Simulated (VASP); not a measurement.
Set up this calculation in VASP 6.6.1, as the native input.

```yaml
Task: single point
Functional: PBE
Potentials_or_basis: VASP PAW PBE potentials, release 64 (Sn_d, O, F)
Cutoff: 520 eV
k_mesh: 2 × 2 × 2, shifted
Occupations: fermi-dirac, width 0.01 eV
Spin: collinear spin
Starting_moments: "[0.0, 0.0, 0.0, 0.0, 0.0, 0.0, 0.0, 0.0, 0.01, 0.0, 0.0, 0.01, 0.35, 0.0, 0.35, 0.0, 0.01, 0.0, 0.0, 0.01, 0.0, 0.0, 0.0, 0.0, 0.37] μB"
Fixed_moment: 1 μB
Dipole_correction: no
Further_INCAR_settings: LREAL = Auto; ALGO = Normal; EDIFF = 1e-07; NBANDS = 130
```

The structure of Sn8O16F (a cell with a defect) lies in POSCAR:

```
Sn8O16F
1.0
    4.8274600300      4.8274600300      0.0000000000
   -4.8274600300      4.8274600300      0.0000000000
    0.0000000000      0.0000000000      6.4759066800
Sn O F
8 16 1
Direct
   -0.0025030800      0.5066669600      0.2476527400
    0.5018273500     -0.0066290000      0.2482956500
   -0.0040425900      0.0090893300     -0.0039739500
    0.5033176100      0.4906697000     -0.0042638000
   -0.0026244300      0.5064028700      0.7435084400
    0.5019808600     -0.0068819800      0.7441412800
   -0.0041506800      0.0039652700      0.4959615300
    0.5034961800      0.4957944500      0.4957747400
   -0.0040023900      0.8136495600      0.2467489700
    0.5218577000      0.3012143900      0.2510375500
   -0.0216682600      0.1986084200      0.2509124700
    0.5038381200      0.6863900200      0.2464642700
    0.3064863300     -0.0539612700     -0.0031785500
    0.8099727900      0.5035707700     -0.0042285700
    0.1927959000      0.5538526800     -0.0050134600
    0.6893423700     -0.0037829600     -0.0039279000
   -0.0044473900      0.8134452400      0.7452978700
    0.5211237300      0.3011419800      0.7408146700
   -0.0224809800      0.1985885300      0.7407615800
    0.5032503800      0.6861089500      0.7450300000
    0.3041592400      0.0040685800      0.4963550100
    0.8088224400      0.5144962200      0.4956778100
    0.1951977100      0.4957004600      0.4954332500
    0.6905229700     -0.0147138900      0.4961533900
    0.2497786100      0.2499193300     -0.0042012600
```

These files were run (other wordings do the same):

INCAR

```
ALGO     = Normal         # electronic algorithm
EDIFF    = 1E-7           # SCF threshold, eV
ENCUT    = 520            # plane-wave cutoff, eV
GGA      = PE             # functional
ISIF     = 2              # what is computed and relaxed
ISMEAR   = -1             # smearing method
ISPIN    = 2              # spin polarisation
LASPH    = T              # aspherical terms in the spheres
LCHARG   = F              # write CHGCAR
LORBIT   = 11             # projections on sites
LREAL    = Auto         
LUSENCCL = F            
LWAVE    = F              # write WAVECAR
MAGMOM   = 0 0 0 0 0 0 0 0 0.01 0 0 0.01 0.35 0 0.35 0 0.01 0 0 0.01 0 0 0 0 0.37 # initial moments
NBANDS   = 130            # bands
NELM     = 150            # most SCF steps
NUPDOWN  = 1.0            # fixed moment
PREC     = Accurate       # precision mode
SIGMA    = 0.01           # smearing width, eV
```

KPOINTS

```
Automatic mesh
0
Gamma
  2 2 2
  0.5 0.5 0.5
```

Potentials or basis: VASP PAW PBE potentials, release 64 (Sn_d, O, F).

Run with:

```bash
$ cat potpaw_PBE.64/Sn_d/POTCAR potpaw_PBE.64/O/POTCAR potpaw_PBE.64/F/POTCAR > POTCAR
$ mpirun -np 1 vasp_std > vasp.out
```

Results of the run:

* Pressure: 3.2 GPa
* Largest force: 0.052 eV/Å
* Net moment: 1.00 μB per cell
* Site moments: Sn -0.00, -0.01, +0.00 (each value once); O +0.01, -0.00, +0.29, +0.00 (each value once); F +0.33 μB
* Valence electrons inside the program's atomic spheres: Sn 12.23, 12.18, 12.27 (each value once); O 5.04, 4.97, 5.05, 5.03, 5.06 (each value once); F 6.04

Caveat: the k points lie up to 0.49 Å⁻¹ apart; the total moment is fixed, so each spin has its own Fermi level and the state may be an excited one.

It took 2.3 min on 1 × NVIDIA H100 80GB with 1 thread of AMD EPYC 7R13 Processor (Zen 3), on a shared host, peak memory 1.6 GiB.
